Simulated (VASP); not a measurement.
# GaP in VASP: notebook, part 3 of 3

VASP 6.6.1. Earlier steps stand in the parts before.

## (5) Single point, LDA

This run uses another cell than the first one.

Input file INCAR:

```
SYSTEM = GaP
ALGO = Normal
DIPOL = 0.5 0.5 0.500
EDIFF = 1E-6
ENCUT = 400
GGA_COMPAT = .False.
IDIPOL = 3
ISIF = 2
ISMEAR = 0
LASPH = .True.
LCHARG = .False.
LDIPOL = .True.
LREAL = .False.
LWAVE = .False.
NBANDS = 16
NELM = 120
NELMDL = -8
PREC = Accurate
SIGMA = 0.02
```

Input file KPOINTS:

```
k-points
0
Gamma
  9 9 1
  0 0 0
```

Input file POSCAR:

```
GaP
1.0
    3.7830000000      0.0000000000      0.0000000000
   -1.8915000000      3.2761741025      0.0000000000
    0.0000000000      0.0000000000     28.0000000000
Ga P
1 1
Direct
    0.3333333333      0.6666666667      0.5076607143
    0.6666666667      0.3333333333      0.4923392857
```

Potentials or basis: VASP PAW LDA potentials, release 64 (Ga_d, P).

Command:

```bash
cat potpaw_LDA.64/Ga_d/POTCAR potpaw_LDA.64/P/POTCAR > POTCAR
mpirun -np 1 vasp_std > vasp.out
```

OUTCAR:

```text
SYSTEM = GaP
   EDIFF = 1E-6
   ENCUT = 400
   ISIF = 2
   ISMEAR = 0
   LASPH = .True.
   LREAL = .False.
   NELM = 120
   NELMDL = -8
   PREC = Accurate

 ion  position               nearest neighbor table
   1  0.333  0.667  0.508-   2 2.23   2 2.23   2 2.23
   2  0.667  0.333  0.492-   1 2.23   1 2.23   1 2.23

  LATTYP: Found a hexagonal cell.
 ALAT       =     3.7830000000
 C/A-ratio  =     7.4015331747

  Lattice vectors:

 A1 = (   3.7830000000,   0.0000000000,   0.0000000000)
 A2 = (  -1.8915000000,   3.2761741025,   0.0000000000)
 A3 = (   0.0000000000,   0.0000000000,  28.0000000000)

Analysis of symmetry for initial positions (statically):
=====================================================================
 Subroutine PRICEL returns:
 Original cell was already a primitive cell.

 Routine SETGRP: Setting up the symmetry group for a
 hexagonal supercell.

 Subroutine GETGRP returns: Found  6 space group operations
 (whereof  6 operations were pure point group operations)
 out of a pool of 24 trial point group operations.

The static configuration has the point symmetry C_3v.

Analysis of symmetry for dynamics (positions and initial velocities):
=====================================================================
 Subroutine PRICEL returns:
 Original cell was already a primitive cell.

 Routine SETGRP: Setting up the symmetry group for a
 hexagonal supercell.

 Subroutine GETGRP returns: Found  6 space group operations
 (whereof  6 operations were pure point group operations)
 out of a pool of 24 trial point group operations.

The dynamic configuration has the point symmetry C_3v.

 Subroutine INISYM returns: Found  6 space group operations
 (whereof  6 operations are pure point group operations),
 and found     1 'primitive' translations

[... 105 lines left out ...]
   LORBIT       =      0    0 simple, 1 ext, 2 COOP (PROOUT), +10 PAW based schemes
   GGA     = CA    functional components
   LHFCALC =     F    Hartree Fock is set to
   AEXX    =    0.0000 exact exchange contribution
   IVDW    =     0    specifies the selected vdW correction
   LEPSILON=     F    determine dielectric tensor
   LRPA    =     F    only Hartree local field effects (RPA)
 non-spin polarized calculation
 Gauss-broadening in eV      SIGMA  =   0.02
  energy-cutoff  :      400.00
  volume of cell :      347.03
 maximum number of plane-waves:      6336
 NGX is ok and might be reduce to    28
   NGX = 13   NGY = 13   NGZ = 91

 dipolmoment           0.000000      0.000000      0.000002 electrons x Angstroem

 number of electron      18.0000014 magnetization

 dipolmoment           0.000000      0.000000     -0.055406 electrons x Angstroem

 Free energy of the ion-electron system (eV)
  ---------------------------------------------------
  ext. energy  EPLUGINS =         0.00000000
  ---------------------------------------------------
  free energy    TOTEN  =        -9.30306524 eV

  energy without entropy =       -9.30306524  energy(sigma->0) =       -9.30306524

 E-fermi :  -4.2948     XC(G=0):  -1.6553

 val. band max:       -4.4366186238   @ k =   0.3333   0.3333   0.0000
 cond. band min:      -2.3488494983   @ k =   0.3333   0.3333   0.0000
 fundamental gap:      2.0877691254
 Fermi energy:        -4.2947979775

 k-point     1 :       0.0000    0.0000    0.0000
  band No.  band energies     occupation
      1     -19.0631      2.00000
      2     -18.9394      2.00000
      3     -18.9394      2.00000
      4     -18.8463      2.00000
      5     -18.8463      2.00000
      6     -15.7077      2.00000
[... 205 lines left out ...]
      3     -18.9034      2.00000
      4     -18.8582      2.00000
      5     -18.8384      2.00000
      6     -13.3644      2.00000
[... 8 lines left out ...]
     15       4.3509      0.00000
     16       4.5614      0.00000

------------------------ aborting loop because EDIFF is reached ----------------------------------------

 vacuum level on the upper side and lower side of the slab       (xc-potential included)        -0.403         0.389

  FORCE on cell =-STRESS in cart. coord.  units (eV):
  Direction    XX          YY          ZZ          XY          YZ          ZX
  --------------------------------------------------------------------------------------
  -------------------------------------------------------------------------------------
  Total        0.7021607      0.7021607     -0.0787608      0.0000000     -0.0000000      0.0000000
  in kB        3.2417966      3.2417966     -0.3636299      0.0000000     -0.0000000      0.0000000
  external PRESSURE =       2.0399878 kB  Pullay stress =       0.0000000 kB

 VOLUME and BASIS-vectors are now :
 -----------------------------------------------------------------------------
  energy-cutoff  :      400.00
  volume of cell :      347.03
      direct lattice vectors                 reciprocal lattice vectors
     3.783000000  0.000000000  0.000000000     0.264340471  0.152617042  0.000000000
    -1.891500000  3.276174103  0.000000000     0.000000000  0.305234084  0.000000000
     0.000000000  0.000000000 28.000000000     0.000000000  0.000000000  0.035714286

 POSITION                                       TOTAL-FORCE (eV/Angst)
 -----------------------------------------------------------------------------------
     -0.00000      2.18412     14.21450         0.000000      0.000000     -0.052772
      1.89150      1.09206     13.78550        -0.000000     -0.000000      0.052772
 -----------------------------------------------------------------------------------
    total drift:                                0.000000     -0.000000      0.000708

  FREE ENERGIE OF THE ION-ELECTRON SYSTEM (eV)
  ---------------------------------------------------
  free  energy   TOTEN  =        -9.3030652427 eV

  energy  without entropy=       -9.3030652427  energy(sigma->0) =       -9.30306524

 vacuum level on the upper side and lower side of the slab         0.704         1.515
```

OSZICAR:

```text
N       E                     dE             d eps       ncg     rms          rms(c)
DAV:   1     0.716865177113E+02    0.71687E+02   -0.65352E+03   480   0.668E+02
DAV:   2    -0.269775264500E+01   -0.74384E+02   -0.71893E+02   488   0.157E+02
DAV:   3    -0.960781706943E+01   -0.69101E+01   -0.68744E+01   504   0.500E+01
[... 18 lines left out ...]
DAV:  22    -0.930304136897E+01   -0.18451E-04   -0.84615E-07   416   0.407E-03    0.148E-03
DAV:  23    -0.930305837839E+01   -0.17009E-04   -0.11255E-06   360   0.336E-03    0.214E-03
DAV:  24    -0.930306039465E+01   -0.20163E-05   -0.54503E-08   416   0.171E-03    0.126E-03
DAV:  25    -0.930306435798E+01   -0.39633E-05   -0.86206E-08   344   0.132E-03    0.577E-04
DAV:  26    -0.930306524271E+01   -0.88473E-06   -0.23092E-08   408   0.139E-03
   1 F= -.93030652E+01 E0= -.93030652E+01  d E =-.405027E-25
```

Run time: 3.1 min. Hardware: 1 thread of Intel Xeon 8481C, shared host; peak memory 0.3 GiB.

Results:

```yaml
Free_energy: -9.3031 eV
Largest_force: 0.053 eV/Å
Band_gap_on_the_k_mesh: 2.09 eV
```

Forces in eV/Å, atoms in the order of the input:
```
Ga   0.000  0.000 -0.053
P    0.000  0.000  0.053
```

Levels at points of the mesh, in eV from the valence-band top:
```csv
k point,band 7,band 8,band 9,band 10,band 11,band 12
"(0.00, 0.00, 0.00)",-2.53,-0.26,-0.26,2.26,3.76,5.03
```

## (6) Single point, LDA

This run uses another cell than the first one.

Input file INCAR:

```
SYSTEM = GaP
PREC = Accurate
ENCUT = 400
EDIFF = 1E-6
ISMEAR = 0
SIGMA = 0.02
LREAL = .False.
LASPH = .True.
NELM = 120
ALGO = Normal
ISIF = 2
LWAVE = .False.
LCHARG = .True.
LDIPOL = .True.
IDIPOL = 3
DIPOL = 0.5 0.5 0.500
LELF = .True.
LVHAR = .True.
LVACPOTAV = .True.
NBANDS = 16
GGA_COMPAT = .False.
NELMDL = -8
```

Input file KPOINTS:

```
regular mesh
0
Gamma
  9 9 1
  0 0 0
```

Input file POSCAR:

```
GaP
1.0
    3.8320000000      0.0000000000      0.0000000000
   -1.9160000000      3.3186093473      0.0000000000
    0.0000000000      0.0000000000     28.0000000000
Ga P
1 1
Direct
    0.3333333333      0.6666666667      0.5153035714
    0.6666666667      0.3333333333      0.4846964286
```

Potentials or basis: VASP PAW LDA potentials, release 64 (Ga_d, P).

Command:

```bash
cat potpaw_LDA.64/Ga_d/POTCAR potpaw_LDA.64/P/POTCAR > POTCAR
mpirun -np 1 vasp_std > vasp.out
```

OUTCAR:

```text
SYSTEM = GaP
   PREC = Accurate
   ENCUT = 400
   EDIFF = 1E-6
   ISMEAR = 0
   LREAL = .False.
   LASPH = .True.
   NELM = 120
   ISIF = 2
   NELMDL = -8

 ion  position               nearest neighbor table
   1  0.333  0.667  0.515-   2 2.37   2 2.37   2 2.37
   2  0.667  0.333  0.485-   1 2.37   1 2.37   1 2.37

  LATTYP: Found a hexagonal cell.
 ALAT       =     3.8320000000
 C/A-ratio  =     7.3068893528

  Lattice vectors:

 A1 = (   3.8320000000,   0.0000000000,   0.0000000000)
[... 405 lines left out ...]

  FORCE on cell =-STRESS in cart. coord.  units (eV):
  Direction    XX          YY          ZZ          XY          YZ          ZX
  --------------------------------------------------------------------------------------
  -------------------------------------------------------------------------------------
  Total       -1.6592163     -1.6592163     -1.5479639      0.0000000      0.0000000      0.0000000
  in kB       -7.4657581     -7.4657581     -6.9651702      0.0000000      0.0000000      0.0000000
  external PRESSURE =      -7.2988955 kB  Pullay stress =       0.0000000 kB

 VOLUME and BASIS-vectors are now :
 -----------------------------------------------------------------------------
  energy-cutoff  :      400.00
  volume of cell :      356.07
      direct lattice vectors                 reciprocal lattice vectors
     3.832000000  0.000000000  0.000000000     0.260960334  0.150665519  0.000000000
    -1.916000000  3.318609347  0.000000000     0.000000000  0.301331038  0.000000000
     0.000000000  0.000000000 28.000000000     0.000000000  0.000000000  0.035714286

 POSITION                                       TOTAL-FORCE (eV/Angst)
 -----------------------------------------------------------------------------------
     -0.00000      2.21241     14.42850         0.000000     -0.000000     -1.742056
      1.91600      1.10620     13.57150        -0.000000      0.000000      1.742056
 -----------------------------------------------------------------------------------
    total drift:                                0.000001     -0.000000      0.001237

  FREE ENERGIE OF THE ION-ELECTRON SYSTEM (eV)
  ---------------------------------------------------
  free  energy   TOTEN  =        -8.9543324533 eV

  energy  without entropy=       -8.9543324533  energy(sigma->0) =       -8.95433245

 vacuum level on the upper side and lower side of the slab         0.365         1.737
```

It took 1.9 min on 1 thread of Intel Xeon 8481C, shared host; peak memory 0.31 GiB.

Results:

```
Free energy            : -8.9543 eV
Largest force          : 1.742 eV/Å
Band gap on the k mesh : 0.93 eV (least direct gap 1.53 eV)
```

Forces on the atoms (eV/Å):
```
Ga   0.000  0.000 -1.742
P    0.000  0.000  1.742
```

Levels at points of the mesh, in eV from the valence-band top:
```tsv
k point	band 6	band 7	band 8	band 9	band 10	band 11	band 12	band 13
(0.00, 0.00, 0.00)	-11.02	-3.45	0.00	0.00	1.53	2.76	4.23	4.66
```

## (7) The runs side by side

| cell | gap on the mesh (eV) | largest force (eV/Å) |
| --- | --- | --- |
| a = 3.979, b = 3.979, c = 28.000 Å, angles 90.0, 90.0, 120.0°, 2 atoms, atomic positions A | 0.83 | 0.06 |
| a = 3.783, b = 3.783, c = 28.000 Å, angles 90.0, 90.0, 120.0°, 2 atoms, atomic positions B | 2.02 | 0.10 |
| a = 3.881, b = 3.881, c = 28.000 Å, angles 90.0, 90.0, 120.0°, 2 atoms, atomic positions C | 1.52 | 1.13 |
| a = 3.783, b = 3.783, c = 28.000 Å, angles 90.0, 90.0, 120.0°, 2 atoms, atomic positions D | 2.09 | 0.05 |
| a = 3.832, b = 3.832, c = 28.000 Å, angles 90.0, 90.0, 120.0°, 2 atoms, atomic positions E | 0.93 | 1.74 |

Alike in all rows: task single point; level LDA; potentials or basis VASP PAW LDA potentials, release 64 (Ga_d, P); no spin polarisation; k mesh 9 × 9 × 1; cutoff (eV) 400; smearing gaussian 0.02 eV.

Total energies depend on the potentials used, so only differences within one code and one set of settings carry meaning.
